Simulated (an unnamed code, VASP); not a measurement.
# Sr2MgO3: VASP beside the unnamed code

INCAR

```
SYSTEM = Sr2MgO3
  PREC = Accurate
  ENCUT = 520
  EDIFF = 1E-7
  ISMEAR = -1
  SIGMA = 0.02
  LREAL = .False.
  LASPH = .True.
  NELM = 60
  ALGO = Normal
  ISIF = 2
  LWAVE = .False.
  LCHARG = .False.
  GGA = PE
  NBANDS = 29
```

KPOINTS

```
regular mesh
0
Gamma
  10 10 10
  0 0 0
```

File POSCAR:

```
Sr2MgO3
1.0
   -1.7636976188      1.7636976188      7.2310459349
    1.7636976188     -1.7636976188      7.2310459349
    1.7636976188      1.7636976188     -7.2310459349
Mg O Sr
1 3 2
Direct
    0.0000000000      0.0000000000      0.0000000000
    0.8531400344      0.8531400344      0.0000000000
    0.1468599656      0.1468599656      0.0000000000
    0.5000000000      0.5000000000      0.0000000000
    0.3404377580      0.3404377580      0.0000000000
    0.6595622420      0.6595622420      0.0000000000
```

Input for the unnamed code:

```yaml
crystal:
  lattice:
    - [-1.7636976188, 1.7636976188, 7.2310459349]
    - [1.7636976188, -1.7636976188, 7.2310459349]
    - [1.7636976188, 1.7636976188, -7.2310459349]
  atoms:
    - { symbol: Mg, position: [0.0, 0.0, 0.0] }
    - { symbol: O, position: [0.8531400344, 0.8531400344, 0.0] }
    - { symbol: Sr, position: [0.340437758, 0.340437758, 0.0] }
    - { symbol: O, position: [0.1468599656, 0.1468599656, 0.0] }
    - { symbol: Sr, position: [0.659562242, 0.659562242, 0.0] }
    - { symbol: O, position: [0.5, 0.5, 0.0] }
kpoints:
  mp_grid: { grid: [10, 10, 10] }
  band_path:
    path:
      - [[0.0, 0.0, 0.0], [3.869213344239e-18, -3.869213344239e-18, 0.5], [0.25, 0.25, 0.25], [1.841487704255e-17, 0.5, -1.841487704255e-17], [0.0, 0.0, 0.0], [0.5, 0.5, -0.5], [0.2648725701147, 0.7351274298853, -0.2648725701147]]
      - [[-0.2648725701147, 0.2648725701147, 0.2648725701147], [0.0, 0.0, 0.0]]
      - [[3.869213344239e-18, -3.869213344239e-18, 0.5], [-0.02974514022947, 0.02974514022947, 0.5]]
      - [[0.5, 0.5, -0.02974514022947], [0.5, 0.5, -0.5]]
    npoints: 10
hamiltonian:
  xc: pbe
scf:
  occupations: { method: fermi_dirac, width: 0.02 }
  n_extra_bands: 5
output:
  forces: true
  stress: true
  eigenvalues: true
```

Alike in both runs: task single point; functional PBE; k mesh 10 × 10 × 10; occupations fermi-dirac, width 0.02 eV; no spin polarisation.

|  | VASP | unnamed code |
| --- | --- | --- |
| version | VASP 6.6.1 | unnamed code |
| potentials or method | VASP PAW PBE potentials, release 64 (Mg, O, Sr_sv) | plane waves, PAW |
| plane-wave cutoff (eV) | 520 | 420 |
| valence electrons in the cell | 40 | 48 |

```tsv
	VASP	unnamed code	unnamed code less VASP
gap on the k mesh at the Fermi level (eV)	3.13	3.16	+0.030
pressure (GPa)	2.8	2.3	-0.52
rms of the force components (eV/Å)	0.015	0.026	+0.0112
```

VASP's potentials hold 40 valence electrons a cell and the unnamed code's 48, so a difference there can come from the potentials and not from the codes.

Run times:

- unnamed code: 7.7 s of wall time on 2 threads of an AMD EPYC 7R13 (Zen 3), started by `dft run input.yaml --threads 2 --pin off --max-ram 18432MiB --backend cpu --events-out ev --progress --plain --runs-dir out`.

Each run was timed once on a shared host, so it is rough. A run may also have computed things that aren't shown. The unnamed code was a development build.
